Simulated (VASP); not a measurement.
Set up this calculation in VASP 6.6.1, as the native input.

| Item | Value |
| --- | --- |
| Task | single point |
| Functional | HSE06 |
| Potentials or basis | VASP PAW PBE potentials, release 64 (Pb_d) |
| Cutoff | 400 eV |
| k mesh | 8 × 8 × 8 |
| Occupations | gaussian, width 0.05 eV |
| Spin | no spin polarisation |
| Dipole correction | no |
| Grid for exact exchange (PRECFOCK) | Normal |
| Further INCAR settings | ALGO = Normal; EDIFF = 1e-06; NBANDS = 13 |
| Share of exact exchange | 0.25 |
| Screening parameter | 0.2079 1/Å |

Crystal: Pb.

```
Pb
1.0
    -1.99310    1.99310    1.99310
     1.99310   -1.99310    1.99310
     1.99310    1.99310   -1.99310
Pb
1
Cartesian
  0.0000 0.0000 0.0000
```

This isn't the form of Pb at room conditions, which is fcc.

These files were run (other wordings do the same):

POSCAR

```
Pb
1.0
   -1.9930965313      1.9930965313      1.9930965313
    1.9930965313     -1.9930965313      1.9930965313
    1.9930965313      1.9930965313     -1.9930965313
Pb
1
Direct
    0.0000000000      0.0000000000      0.0000000000
```

INCAR.step1

```
PREC = Accurate ; ENCUT = 400
EDIFF = 1E-5 ; ISMEAR = 0
SIGMA = 0.05 ; LREAL = False
LASPH = True ; NELM = 120
ALGO = Normal ; ISIF = 2
LWAVE = True ; LCHARG = False
GGA = PE ; NBANDS = 13
GGA_COMPAT = False
```

INCAR.step2

```
PREC = Accurate ; ENCUT = 400
EDIFF = 1E-6 ; ISMEAR = 0
SIGMA = 0.05 ; LREAL = False
LASPH = True ; NELM = 120
ALGO = Normal ; ISIF = 2
LWAVE = False ; LCHARG = False
GGA = PE ; LHFCALC = True
HFSCREEN = 0.2079 ; PRECFOCK = Normal
ISTART = 1 ; NBANDS = 13
GGA_COMPAT = False
```

KPOINTS

```
Automatic mesh
0
Gamma
  8 8 8
```

Potentials or basis: VASP PAW PBE potentials, release 64 (Pb_d).

Launch:

```sh
$ cat potpaw_PBE.64/Pb_d/POTCAR > POTCAR
$ cp INCAR.step1 INCAR
$ mpirun -np 1 vasp_std > vasp.out
$ cp INCAR.step2 INCAR
$ mpirun -np 1 vasp_std > vasp.out
```

It gave:

| Item | Value |
| --- | --- |
| Pressure | -1.0 GPa |
| Band gap on the k mesh | zero (bands 7 and 8 overlap by 10.09 eV) |

Caveat: the PAW data sets were made with another functional, which shifts forces and pressure a little; spin-orbit coupling is left out, which moves the levels of the heavy elements.

Wall time 50 min on 1 thread of Intel Xeon 8259CL (shared host), peak memory 0.26 GiB.
